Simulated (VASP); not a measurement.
# S in VASP: single point with r2SCAN

Aim: the single point of S with r2SCAN.

All numbers are computed with VASP 6.6.1; they aren't measurements. Logs are shortened: lines on timing, memory, paths and dates and some standing lists are left out, and cuts for length are marked.

## 1. The cell of the first run

The cell holds a slab with vacuum, 4 atoms: a = 3.302 Å, b = 35.728 Å, c = 4.867 Å, α = 90.00°, β = 90.00°, γ = 90.00°.

## 2. Single point, r2SCAN

POSCAR

```
S
1.0
    3.3019267800      0.0000000000      0.0000000000
    0.0000000000     35.7280156848      0.0000000000
    0.0000000000      0.0000000000      4.8671402726
S
4
Direct
    0.0000000000      0.9523516758      0.6174022564
    0.0000000000      0.0476483242      0.3825977436
    0.5000000000      0.0476483242      0.1174022564
    0.5000000000      0.9523516758      0.8825977436
```

INCAR.step1

```
SYSTEM = S
PREC = Accurate ; ENCUT = 520
ISMEAR = 0 ; SIGMA = 0.1
LREAL = .False. ; LASPH = .True.
NELM = 100 ; NBANDS = 20
GGA = PE ; ALGO = Normal
EDIFF = 1E-4 ; LWAVE = .True.
LCHARG = .False.
```

INCAR.step2

```
SYSTEM = S
PREC = Accurate ; ENCUT = 520
EDIFF = 1E-6 ; ISMEAR = 0
SIGMA = 0.1 ; LREAL = .False.
LASPH = .True. ; NELM = 100
ALGO = Normal ; ISIF = 2
LWAVE = .False. ; LCHARG = .False.
METAGGA = R2SCAN ; LMIXTAU = .True.
NBANDS = 20 ; ISTART = 1
```

KPOINTS

```
regular mesh
0
Gamma
  6 1 4
  0 0 0
```

Potentials or basis: VASP PAW PBE potentials, release 64 (S).

The run is started by

```
$ cat potpaw_PBE.64/S/POTCAR > POTCAR
$ cp INCAR.step1 INCAR
$ mpirun -np 1 vasp_std > vasp.out
$ cp INCAR.step2 INCAR
$ mpirun -np 1 vasp_std > vasp.out
```

OUTCAR:

```text
SYSTEM = S
   PREC = Accurate
   ENCUT = 520
   EDIFF = 1E-6
   ISMEAR = 0
   LREAL = .False.
   LASPH = .True.
   NELM = 100
   ISIF = 2
   METAGGA = R2SCAN
   ISTART = 1

 ion  position               nearest neighbor table
   1  0.000  0.952  0.617-   4 2.10   4 2.10
   2  0.000  0.048  0.383-   3 2.10   3 2.10
   3  0.500  0.048  0.117-   2 2.10   2 2.10
   4  0.500  0.952  0.883-   1 2.10   1 2.10

  LATTYP: Found a simple orthorhombic cell.
 ALAT       =     3.3019267800
 B/A-ratio  =     1.4740303456
 C/A-ratio  =    10.8203537102

  Lattice vectors:

 A1 = (  -3.3019267800,   0.0000000000,   0.0000000000)
 A2 = (   0.0000000000,   0.0000000000,   4.8671402726)
 A3 = (   0.0000000000,  35.7280156848,   0.0000000000)

Analysis of symmetry for initial positions (statically):
=====================================================================
 Subroutine PRICEL returns:
 Original cell was already a primitive cell.

 Routine SETGRP: Setting up the symmetry group for a
 simple orthorhombic supercell.

 Subroutine GETGRP returns: Found  8 space group operations
 (whereof  4 operations were pure point group operations)
 out of a pool of  8 trial point group operations.

The static configuration has the point symmetry C_2h.
 The point group associated with its full space group is D_2h.

Analysis of symmetry for dynamics (positions and initial velocities):
=====================================================================
 Subroutine PRICEL returns:
 Original cell was already a primitive cell.

 Routine SETGRP: Setting up the symmetry group for a
 simple orthorhombic supercell.

 Subroutine GETGRP returns: Found  8 space group operations
 (whereof  4 operations were pure point group operations)
 out of a pool of  8 trial point group operations.

The dynamic configuration has the point symmetry C_2h.
 The point group associated with its full space group is D_2h.

 Subroutine INISYM returns: Found  8 space group operations
 (whereof  4 operations are pure point group operations),
 and found     1 'primitive' translations

----------------------------------------------------------------------------------------

                                     Primitive cell

  volume of cell :     574.1828

  direct lattice vectors                    reciprocal lattice vectors
     3.301926780  0.000000000  0.000000000     0.302853475  0.000000000  0.000000000
     0.000000000 35.728015685  0.000000000     0.000000000  0.027989240  0.000000000
     0.000000000  0.000000000  4.867140273     0.000000000  0.000000000  0.205459458

  length of vectors
     3.301926780 35.728015685  4.867140273     0.302853475  0.027989240  0.205459458

  position of ions in fractional coordinates (direct lattice)
     0.000000000  0.952351676  0.617402256
     0.000000000  0.047648324  0.382597744
     0.500000000  0.047648324  0.117402256
     0.500000000  0.952351676  0.882597744

  ion indices of the primitive-cell ions
   primitive index   ion index
                 1           1
                 2           2
                 3           3
                 4           4

----------------------------------------------------------------------------------------

 KPOINTS: regular mesh

Automatic generation of k-mesh.
 Grid dimensions read from file:
 generate k-points for:    6    1    4

 Generating k-lattice:

  Cartesian coordinates                     Fractional coordinates (reciprocal lattice)
     0.050475579  0.000000000  0.000000000     0.166666667  0.000000000  0.000000000
     0.000000000  0.027989240  0.000000000     0.000000000  1.000000000  0.000000000
     0.000000000  0.000000000  0.051364864     0.000000000  0.000000000  0.250000000

  Length of vectors
     0.050475579  0.027989240  0.051364864

  Shift w.r.t. Gamma in fractional coordinates (k-lattice)
     0.000000000  0.000000000  0.000000000

 Subroutine IBZKPT returns following result:
 ===========================================

 Found     12 irreducible k-points:

 Following reciprocal coordinates:
            Coordinates               Weight
  0.000000  0.000000  0.000000      1.000000
  0.166667  0.000000  0.000000      2.000000
  0.333333  0.000000  0.000000      2.000000
  0.500000  0.000000  0.000000      1.000000
  0.000000  0.000000  0.250000      2.000000
  0.166667  0.000000  0.250000      4.000000
  0.333333  0.000000  0.250000      4.000000
  0.500000  0.000000  0.250000      2.000000
  0.000000  0.000000  0.500000      1.000000
  0.166667  0.000000  0.500000      2.000000
  0.333333  0.000000  0.500000      2.000000
  0.500000  0.000000  0.500000      1.000000
   k-points           NKPTS =     12   k-points in BZ     NKDIM =     12   number of bands    NBANDS=     20
   number of dos      NEDOS =    301   number of ions     NIONS =      4
   total plane-waves  NPLWV = 272160
   dimension x,y,z NGX =    28 NGY =  270 NGZ =   36
   dimension x,y,z NGXF=    56 NGYF=  540 NGZF=   72
   ions per type =               4
   NGX,Y,Z   is equivalent  to a cutoff of  14.10, 12.56, 12.30 a.u.
   NGXF,Y,Z  is equivalent  to a cutoff of  28.19, 25.13, 24.59 a.u.
 SYSTEM =  S
   PREC   = accura    normal or accurate (medium, high low for compatibility)
   ISTART =      1    job   : 0-new  1-cont  2-samecut
   ICHARG =      0    charge: 1-file 2-atom 10-const
   ISPIN  =      1    spin polarized calculation?
   LNONCOLLINEAR =      F non collinear calculations
   LSORBIT =      F    spin-orbit coupling
   LASPH  =      T    aspherical Exc in radial PAW
   ENCUT  =  520.0 eV  38.22 Ry    6.18 a.u.   6.14 66.43  9.05*2*pi/ulx,y,z
   NELM   =    100;   NELMIN=  2; NELMDL=  0     # of ELM steps
   EDIFF  = 0.1E-05   stopping-criterion for ELM
   LREAL  =      F    real-space projection
   EDIFFG = 0.1E-04   stopping-criterion for IOM
   NSW    =      0    number of steps for IOM
   IBRION =     -1    ionic relax: 0-MD 1-quasi-New 2-CG
   NFREE  =      0    steps in history (QN), initial steepest desc. (CG)
   ISIF   =      2    stress and relaxation
   ISYM   =      2    0-nonsym 1-usesym 2-fastsym
   POTIM  = 0.5000    time-step for ionic-motion
   TEBEG  =    0.0;   TEEND  =   0.0 temperature during run
   PSTRESS=    0.0 pullay stress
   NELECT =      24.0000    total number of electrons
   NUPDOWN=      -1.0000    fix difference up-down
   EMIN   =  10.00;   EMAX   =-10.00  energy-range for DOS
   EFERMI =   0.00;   METHOD = LEGACY
   ISMEAR =     0;   SIGMA  =   0.10  broadening in eV -4-tet -1-fermi 0-gaus
   EFERMI_NEDOS =   21; number of points for ismear=-14 and -15
   IALGO  =     38    algorithm
   IMIX   =      4    mixing-type and parameters
     AMIX     =   0.40;   BMIX     =  1.00
     AMIX_MAG =   1.60;   BMIX_MAG =  1.00
  volume/ion in A,a.u.               =     143.55       968.69
  Fermi-wavevector in a.u.,A,eV,Ry     =   0.568148  1.073645  4.391861  0.322793
  Thomas-Fermi vector in A             =   1.607255
   LORBIT       =      0    0 simple, 1 ext, 2 COOP (PROOUT), +10 PAW based schemes
   METAGGA = R2SCAN    functional components
   LHFCALC =     F    Hartree Fock is set to
   AEXX    =    0.0000 exact exchange contribution
   IVDW    =     0    specifies the selected vdW correction
   LEPSILON=     F    determine dielectric tensor
   LRPA    =     F    only Hartree local field effects (RPA)
 non-spin polarized calculation
 Gauss-broadening in eV      SIGMA  =   0.10
  energy-cutoff  :      520.00
  volume of cell :      574.18
 maximum number of plane-waves:     15516
 NGX is ok and might be reduce to    28

 number of electron      24.0000002 magnetization

 Free energy of the ion-electron system (eV)
  ---------------------------------------------------
  ext. energy  EPLUGINS =         0.00000000
  ---------------------------------------------------
  free energy    TOTEN  =       -30.27141752 eV

  energy without entropy =      -30.26386998  energy(sigma->0) =      -30.26764375

 E-fermi :  -3.6981     XC(G=0):  -1.7635

 val. band max:       -3.9125536214   @ k =   0.0000   0.0000   0.5000
 cond. band min:      -3.6505418932   @ k =   0.1667   0.0000   0.2500
 fundamental gap:      0.2620117282
 Fermi energy:        -3.6981016229

 k-point     1 :       0.0000    0.0000    0.0000
  band No.  band energies     occupation
      1     -21.7605      2.00000
      2     -21.6575      2.00000
      3     -14.1337      2.00000
      4     -13.9163      2.00000
      5     -10.0690      2.00000
      6     -10.0156      2.00000
[... 12 lines left out ...]
     19       1.5270      0.00000
     20       1.7304      0.00000

 k-point     2 :       0.1667    0.0000    0.0000
  band No.  band energies     occupation
      1     -21.4156      2.00000
      2     -21.3124      2.00000
      3     -14.7754      2.00000
      4     -14.6015      2.00000
      5     -10.7440      2.00000
      6     -10.6342      2.00000
[... 12 lines left out ...]
     19       1.9111      0.00000
     20       2.1135      0.00000

 k-point     3 :       0.3333    0.0000    0.0000
  band No.  band energies     occupation
      1     -20.3955      2.00000
      2     -20.2913      2.00000
      3     -16.6756      2.00000
      4     -16.5531      2.00000
      5     -10.5987      2.00000
      6     -10.4383      2.00000
[... 12 lines left out ...]
     19       2.7199      0.00000
     20       3.0582      0.00000

 k-point     4 :       0.5000    0.0000    0.0000
  band No.  band energies     occupation
      1     -18.7571      2.00000
      2     -18.7571      2.00000
      3     -18.6491      2.00000
      4     -18.6491      2.00000
      5      -9.5473      2.00000
      6      -9.5473      2.00000
[... 153 lines left out ...]
 k-point    11 :       0.3333    0.0000    0.5000
  band No.  band energies     occupation
      1     -20.2991      2.00000
      2     -20.2991      2.00000
      3     -16.6290      2.00000
      4     -16.6290      2.00000
      5     -10.9911      2.00000
      6     -10.9911      2.00000
[... 12 lines left out ...]
     19       3.4786      0.00000
     20       3.4786      0.00000

 k-point    12 :       0.5000    0.0000    0.5000
  band No.  band energies     occupation
      1     -18.7082      2.00000
      2     -18.7082      2.00000
      3     -18.6317      2.00000
      4     -18.6317      2.00000
      5      -9.8723      2.00000
      6      -9.8723      2.00000
[... 12 lines left out ...]
     19       3.5394      0.00000
     20       3.5394      0.00000

------------------------ aborting loop because EDIFF is reached ----------------------------------------

  FORCE on cell =-STRESS in cart. coord.  units (eV):
  Direction    XX          YY          ZZ          XY          YZ          ZX
  --------------------------------------------------------------------------------------
  -------------------------------------------------------------------------------------
  Total       -0.5039772     -0.2105062     -0.7232304      0.0000000      0.0000000      0.0000000
  in kB       -1.4062784     -0.5873883     -2.0180740      0.0000000      0.0000000      0.0000000
  external PRESSURE =      -1.3372469 kB  Pullay stress =       0.0000000 kB

 VOLUME and BASIS-vectors are now :
 -----------------------------------------------------------------------------
  energy-cutoff  :      520.00
  volume of cell :      574.18
      direct lattice vectors                 reciprocal lattice vectors
     3.301926780  0.000000000  0.000000000     0.302853475  0.000000000  0.000000000
     0.000000000 35.728015685  0.000000000     0.000000000  0.027989240  0.000000000
     0.000000000  0.000000000  4.867140273     0.000000000  0.000000000  0.205459458

 POSITION                                       TOTAL-FORCE (eV/Angst)
 -----------------------------------------------------------------------------------
      0.00000     34.02564      3.00498        -0.000000      0.025284      0.175164
      0.00000      1.70238      1.86216         0.000000     -0.025284     -0.175164
      1.65096      1.70238      0.57141         0.000000     -0.025284      0.175164
      1.65096     34.02564      4.29573        -0.000000      0.025284     -0.175164
 -----------------------------------------------------------------------------------
    total drift:                               -0.000000      0.000000     -0.000000

  FREE ENERGIE OF THE ION-ELECTRON SYSTEM (eV)
  ---------------------------------------------------
  free  energy   TOTEN  =       -30.2714175178 eV

  energy  without entropy=      -30.2638699759  energy(sigma->0) =      -30.26764375
```

It took 8.2 min on 1 thread of Intel Xeon 6975P-C (Granite Rapids), shared host; peak memory 0.69 GiB.

What came out:

```yaml
Free_energy: -30.2714 eV
Largest_force: 0.177 eV/Å
Band_gap_on_the_k_mesh: zero (bands 12 and 13 overlap by 0.69 eV)
```

Forces in eV/Å, atoms in the order of the input:
```
S    0.000  0.025  0.175
S    0.000 -0.025 -0.175
S    0.000 -0.025  0.175
S    0.000  0.025 -0.175
```

Caveat: there is no dipole correction, which matters where the two faces differ; the PAW data sets were made with another functional, which shifts forces and pressure a little.

The gap in the log of VASP goes by the Fermi energy; the results here count the filled bands.